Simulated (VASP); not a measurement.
# WC (P-6m2) in VASP: notebook, part 2 of 2

VASP 6.6.1. Earlier steps stand in the parts before.

**4. Single point, r2SCAN (strain +0.0150 x Voigt [0, 0, 1, 0, 0, 0])**

POSCAR reads:

```
WC
1.0
    2.9120947902      0.0000000000      0.0000000000
   -1.4560473951      2.5219480665      0.0000000000
    0.0000000000      0.0000000000      2.8787429542
W C
1 1
Direct
    0.0000000000      0.0000000000      0.0000000000
    0.6666666667      0.3333333333      0.5000000000
```

INCAR.step1 reads:

```
  PREC = Accurate
  ENCUT = 520
  ISMEAR = 0
  SIGMA = 0.15
  LREAL = F
  LASPH = T
  NELM = 100
  NBANDS = 16
  GGA = PE
  ALGO = Normal
  EDIFF = 1E-4
  LWAVE = T
  LCHARG = F
```

INCAR.step2 reads:

```
  PREC = Accurate
  ENCUT = 520
  EDIFF = 1E-6
  ISMEAR = 0
  SIGMA = 0.15
  LREAL = F
  LASPH = T
  NELM = 100
  ALGO = Normal
  ISIF = 2
  LWAVE = F
  LCHARG = F
  METAGGA = R2SCAN
  LMIXTAU = T
  NBANDS = 16
  ISTART = 1
```

KPOINTS reads:

```
regular mesh
0
Gamma
  24 24 22
```

Potentials or basis: VASP PAW PBE potentials, release 64 (W_sv, C).

Run with:

```sh
$ cat potpaw_PBE.64/W_sv/POTCAR potpaw_PBE.64/C/POTCAR > POTCAR
$ cp INCAR.step1 INCAR
$ mpirun -np 1 vasp_std > vasp.out
$ cp INCAR.step2 INCAR
$ mpirun -np 1 vasp_std > vasp.out
```

OUTCAR:

```text
PREC = Accurate
   ENCUT = 520
   EDIFF = 1E-6
   ISMEAR = 0
   LREAL = F
   LASPH = T
   NELM = 100
   ISIF = 2
   METAGGA = R2SCAN
   ISTART = 1

 ion  position               nearest neighbor table
   1  0.000  0.000  0.000-   2 2.21   2 2.21   2 2.21   2 2.21   2 2.21   2 2.21
   2  0.667  0.333  0.500-   1 2.21   1 2.21   1 2.21   1 2.21   1 2.21   1 2.21

  LATTYP: Found a hexagonal cell.
 ALAT       =     2.9120947902
 C/A-ratio  =     0.9885471324

  Lattice vectors:

 A1 = (   2.9120947902,   0.0000000000,   0.0000000000)
 A2 = (  -1.4560473951,   2.5219480665,   0.0000000000)
 A3 = (   0.0000000000,   0.0000000000,   2.8787429542)

Analysis of symmetry for initial positions (statically):
=====================================================================
 Subroutine PRICEL returns:
 Original cell was already a primitive cell.

 Routine SETGRP: Setting up the symmetry group for a
 hexagonal supercell.

 Subroutine GETGRP returns: Found 12 space group operations
 (whereof 12 operations were pure point group operations)
 out of a pool of 24 trial point group operations.

The static configuration has the point symmetry D_3h.
[... 161 lines left out ...]

 E-fermi :  10.6920     XC(G=0): -14.8557

 val. band max:       10.6892242779   @ k =   0.4583   0.0000   0.5000
 cond. band min:      10.6940393540   @ k =   0.0417   0.0000   0.1818
 fundamental gap:      0.0048150761
 Fermi energy:        10.6919855819

 k-point     1 :       0.0000    0.0000    0.0000
  band No.  band energies     occupation
      1     -65.2945      2.00000
      2     -28.6291      2.00000
      3     -28.4823      2.00000
      4     -28.4823      2.00000
      5      -4.3894      2.00000
      6       6.2956      2.00000
[... 433 lines left out ...]
      3     -28.6865      2.00000
      4     -28.5129      2.00000
      5      -0.9896      2.00000
      6       3.5103      2.00000
[... 8 lines left out ...]
     15      24.2984      0.00000
     16      29.7153      0.00000

 [... further k-points ...]

------------------------ aborting loop because EDIFF is reached ----------------------------------------

  FORCE on cell =-STRESS in cart. coord.  units (eV):
  Direction    XX          YY          ZZ          XY          YZ          ZX
  --------------------------------------------------------------------------------------
  -------------------------------------------------------------------------------------
  Total       -0.0891594     -0.0891594     -1.6477588      0.0000000     -0.0000000     -0.0000000
  in kB       -6.7566752     -6.7566752   -124.8704503      0.0000000     -0.0000000     -0.0000000
  external PRESSURE =     -46.1279336 kB  Pullay stress =       0.0000000 kB

 VOLUME and BASIS-vectors are now :
 -----------------------------------------------------------------------------
  energy-cutoff  :      520.00
  volume of cell :       21.14
      direct lattice vectors                 reciprocal lattice vectors
     2.912094790  0.000000000  0.000000000     0.343395415  0.198259435  0.000000000
    -1.456047395  2.521948066  0.000000000     0.000000000  0.396518871  0.000000000
     0.000000000  0.000000000  2.878742954     0.000000000  0.000000000  0.347373842

 POSITION                                       TOTAL-FORCE (eV/Angst)
 -----------------------------------------------------------------------------------
      0.00000      0.00000      0.00000        -0.000000      0.000000      0.000000
      1.45605      0.84065      1.43937         0.000000      0.000000      0.000000
 -----------------------------------------------------------------------------------
    total drift:                               -0.000000      0.000000      0.000000

  FREE ENERGIE OF THE ION-ELECTRON SYSTEM (eV)
  ---------------------------------------------------
  free  energy   TOTEN  =       -61.6037511108 eV

  energy  without entropy=      -61.6010237394  energy(sigma->0) =      -61.60238743
```

OSZICAR.step1:

```text
N       E                     dE             d eps       ncg     rms          rms(c)
DAV:   1     0.110802158879E+03    0.11080E+03   -0.93797E+03 23472   0.125E+03
DAV:   2    -0.222446326192E+02   -0.13305E+03   -0.12863E+03 27952   0.338E+02
DAV:   3    -0.254993752814E+02   -0.32547E+01   -0.32431E+01 26104   0.500E+01
DAV:   4    -0.255167814706E+02   -0.17406E-01   -0.17405E-01 30536   0.412E+00
DAV:   5    -0.255169138557E+02   -0.13239E-03   -0.13238E-03 26016   0.341E-01    0.312E+01
DAV:   6    -0.225393507291E+02    0.29776E+01   -0.58714E+00 28600   0.259E+01    0.798E+00
DAV:   7    -0.224731565454E+02    0.66194E-01   -0.45941E-01 24824   0.518E+00    0.600E+00
DAV:   8    -0.224452264546E+02    0.27930E-01   -0.70733E-02 26600   0.232E+00    0.101E+00
DAV:   9    -0.224441674323E+02    0.10590E-02   -0.29585E-03 25888   0.448E-01    0.128E-01
DAV:  10    -0.224440909246E+02    0.76508E-04   -0.30917E-04 28360   0.199E-01
   1 F= -.22444091E+02 E0= -.22442544E+02  d E =-.309477E-02
```

It took 4.9 min on 1 thread of Intel Xeon 6975P-C (Granite Rapids), shared host; peak memory 0.35 GiB.

What came out:

```
Free energy            : -61.6038 eV
Pressure               : -4.6 GPa
Band gap on the k mesh : zero (bands 9 and 10 overlap by 1.24 eV)
```

Levels at points of the mesh, in eV from the Fermi level:
| k point | band 7 | band 8 | band 9 | band 10 | band 11 | band 12 |
| --- | --- | --- | --- | --- | --- | --- |
| (0.00, 0.00, 0.00) | -3.30 | -3.30 | -0.03 | 3.31 | 3.31 | 5.81 |
| (0.50, 0.00, 0.00) | -3.82 | -3.60 | -0.40 | 2.39 | 4.71 | 5.13 |
| (0.00, 0.00, 0.50) | -1.91 | -1.91 | -0.56 | -0.56 | 3.51 | 4.86 |
| (0.50, 0.00, 0.50) | -4.36 | -4.28 | 0.16 | 4.57 | 5.26 | 6.80 |

Caveat: the cell differs from its parent crystal (strain +0.0150 x Voigt [0, 0, 1, 0, 0, 0]); the stress differs along the axes, from -12 to -1 GPa; the PAW data sets were made with another functional, which shifts forces and pressure a little; spin-orbit coupling is left out, which moves the levels of the heavy elements.

**5. The runs side by side**

| cell | gap on the mesh (eV) | pressure (GPa) |
| --- | --- | --- |
| a = 2.912, b = 2.912, c = 2.666 Å, angles 90.0, 90.0, 120.0°, 2 atoms | none | 35.6 |
| a = 2.912, b = 2.912, c = 2.751 Å, angles 90.0, 90.0, 120.0°, 2 atoms | none | 17.1 |
| a = 2.912, b = 2.912, c = 2.879 Å, angles 90.0, 90.0, 120.0°, 2 atoms | none | -4.6 |

Alike in all rows: task single point; level r2SCAN; potentials or basis VASP PAW PBE potentials, release 64 (W_sv, C); no spin polarisation; k mesh 24 × 24 × 22; cutoff (eV) 520; smearing gaussian 0.15 eV.

Caveats: the PAW data sets were made with another functional, which shifts forces and pressure a little; spin-orbit coupling is left out, which moves the levels of the heavy elements; the stress differs along the axes, from 16 to 75 GPa (at least some runs); the stress differs along the axes, from 8 to 35 GPa (at least some runs); the stress differs along the axes, from -12 to -1 GPa (at least some runs).

Absolute energies hang on the potentials; compare differences alone.

The gap in the log of VASP goes by the Fermi energy; the results here count the filled bands.